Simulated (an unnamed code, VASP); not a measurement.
## Cu2O in VASP and in the unnamed code

Contents of INCAR:

```
SYSTEM = Cu2O
PREC = Accurate
ENCUT = 600
EDIFF = 1E-6
ISMEAR = 0
SIGMA = 0.05
LREAL = .FALSE.
LASPH = .TRUE.
NELM = 200
ALGO = Normal
ISIF = 2
LWAVE = .FALSE.
LCHARG = .FALSE.
ISPIN = 2
MAGMOM = 0.05 0.05 0.05 0.05 0 0
LORBIT = 11
LMAXMIX = 4
GGA = PE
NBANDS = 41
GGA_COMPAT = .FALSE.
```

File KPOINTS:

```
Automatic mesh
0
G
  6 6 6
  0 0 0
```

The input POSCAR:

```
Cu2O
1.0
    4.2984821234      0.0000000000      0.0000000000
    0.0000000000      4.2984821234      0.0000000000
    0.0000000000      0.0000000000      4.2984821234
Cu O
4 2
Direct
    0.2500000000      0.2500000000      0.2500000000
    0.2500000000      0.7500000000      0.7500000000
    0.7500000000      0.7500000000      0.2500000000
    0.7500000000      0.2500000000      0.7500000000
    0.0000000000      0.0000000000      0.0000000000
    0.5000000000      0.5000000000      0.5000000000
```

Input for the unnamed code:

```yaml
crystal:
  lattice:
    - [4.2984821234, 0.0, 0.0]
    - [0.0, 4.2984821234, 0.0]
    - [0.0, 0.0, 4.2984821234]
  atoms:
    - { symbol: Cu, position: [0.25, 0.25, 0.25], spin: 0.05 }
    - { symbol: Cu, position: [0.25, 0.75, 0.75], spin: 0.05 }
    - { symbol: Cu, position: [0.75, 0.75, 0.25], spin: 0.05 }
    - { symbol: Cu, position: [0.75, 0.25, 0.75], spin: 0.05 }
    - { symbol: O, position: [0.0, 0.0, 0.0] }
    - { symbol: O, position: [0.5, 0.5, 0.5] }
basis:
  ecutwfc: 420
  ecutrho_ratio: 4
kpoints:
  mp_grid: { grid: [6, 6, 6] }
hamiltonian:
  xc: pbe
scf:
  occupations: { method: gaussian, width: 0.05 }
output:
  forces: true
  stress: true
  eigenvalues: true
  populations: true
magnetization:
  spin_polarized: true
```

Alike in both runs: task single point; functional PBE; k mesh 6 × 6 × 6; occupations gaussian, width 0.05 eV; collinear spin.

```csv
,VASP,unnamed code
version,VASP 6.6.1,unnamed code
potentials or method,"VASP PAW PBE potentials, release 64 (Cu, O)","scalar-relativistic, plane waves, PAW"
plane-wave cutoff (eV),600,420
valence electrons in the cell,56,88
```

The unnamed code gave:

* gap on the k mesh at the Fermi level (eV): 0.48
* least direct gap on the mesh (eV): 0.48
* pressure (GPa): 0.0
* net moment per atom (μB): 0.00

What did VASP give for the same quantities?

gap on the k mesh at the Fermi level (eV): 0.48; least direct gap on the mesh (eV): 0.48; pressure (GPa): 0.7; net moment per atom (μB): 0.00.

With one functional, cell and mesh, what is left measures potentials, basis and numerics. VASP's potentials hold 56 valence electrons a cell and the unnamed code's 88, so a difference there can come from the potentials and not from the codes. The unnamed code's warnings: seeded moment not kept.

Cost of the runs:

|  | VASP | unnamed code |
| --- | --- | --- |
| wall time | not given | 3.6 s |
| run on | 1 core | 4 threads |
| processor | virtual AMD Turin | Arm Neoverse V2 |
| launch command | `mpirun -np 1 vasp_std > vasp.out` | `dft run input.yaml --threads 4 --pin off --max-ram 10240MiB --backend cpu --events-out ev --progress --plain --runs-dir out` |

Each time is that of a single run on a shared host, so it is rough. A run may also have computed things that aren't shown. The unnamed code was a development build. These times show the scale of the cost.
